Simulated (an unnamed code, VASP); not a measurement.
One calculation of BCl, two programs

Contents of INCAR:

```
PREC     = Accurate       # precision mode
ENCUT    = 500            # plane-wave cutoff, eV
EDIFF    = 1E-7           # SCF threshold, eV
ISMEAR   = 0              # smearing method
SIGMA    = 0.1            # smearing width, eV
LREAL    = F              # projectors in reciprocal space
LASPH    = T              # aspherical terms in the spheres
NELM     = 120            # most SCF steps
ALGO     = Normal         # electronic algorithm
ISIF     = 3              # what is computed and relaxed
LWAVE    = F              # write WAVECAR
LCHARG   = F              # write CHGCAR
GGA      = PE             # functional
IBRION   = 2              # ionic algorithm
NSW      = 100            # ionic steps
EDIFFG   = -0.01          # ionic threshold
GGA_COMPAT= F            
NELMIN   = 4
```

Contents of KPOINTS:

```
Automatic mesh
0
Gamma
  24 24 14
```

POSCAR

```
BCl
1.0
    3.1544014683      0.0000000000      0.0000000000
   -1.5772007341      2.7317918053      0.0000000000
    0.0000000000      0.0000000000      3.9302304377
B Cl
1 1
Direct
    0.0000000000      0.0000000000      0.0000000000
    0.0000000000      0.0000000000      0.5000000000
```

Input for the unnamed code:

```yaml
crystal:
  lattice:
    - [3.1544014683, 0.0, 0.0]
    - [-1.5772007341, 2.7317918053, 0.0]
    - [0.0, 0.0, 3.9302304377]
  atoms:
    - { symbol: B, position: [0.0, 0.0, 0.0] }
    - { symbol: Cl, position: [0.0, 0.0, 0.5] }
basis:
  ecutwfc: 420
kpoints:
  mp_grid: { grid: [24, 24, 14] }
hamiltonian:
  xc: pbe
scf:
  occupations: { method: gaussian, width: 0.1 }
output:
  forces: true
  stress: true
  eigenvalues: true
  write_density: true
  write_potential: true
  elf: true
  volumetric_format: npy
relax:
  adjacent_minimum: "off"
  f_tol: 0.01
  max_steps: 80
  cell: { stress_tol: 0.05 }
```

Alike in both runs: task relaxation of cell and atoms; functional PBE; k mesh 24 × 24 × 14; occupations gaussian, width 0.1 eV; no spin polarisation.

|  | VASP | unnamed code |
| --- | --- | --- |
| version | VASP 6.6.1 | unnamed code |
| potentials or method | VASP PAW PBE potentials, release 64 (B, Cl) | scalar-relativistic, plane waves, PAW |
| plane-wave cutoff (eV) | 500 | 420 |
| valence electrons in the cell | 10 | 10 |

The unnamed code gave:

| Property | Result |
| --- | --- |
| gap on the k mesh at the Fermi level, each at its own relaxed structure (eV) | none |
| relaxed volume (Å³/atom) | 16.21 |
| relaxed length of the cell vector where the two differ most in proportion (Å) | 3.110 |

Q: What did VASP give for the same quantities?

A: gap on the k mesh at the Fermi level, each at its own relaxed structure (eV): none; relaxed volume (Å³/atom): 16.13; relaxed length of the cell vector where the two differ most in proportion (Å): 3.102.

A gap of «none» marks a metal or a gap that the smearing closes.

How long it took:

|  | unnamed code | VASP |
| --- | --- | --- |
| wall time | 51 s | not given |
| run on | 1 thread | 1 core |
| processor | Intel Xeon at 2.7 GHz | Intel Xeon 8481C |
| launch command | `dft run input.yaml --threads 1 --pin off --max-ram 2560MiB --backend cpu --events-out ev --progress --plain --runs-dir out` | `mpirun -np 1 vasp_std > vasp.out` |

Each run was timed once on a host shared with other jobs, which can slow it. The unnamed code's time covers its whole relaxation, of 6 steps. The unnamed code was a development build. These times show the scale of the cost.
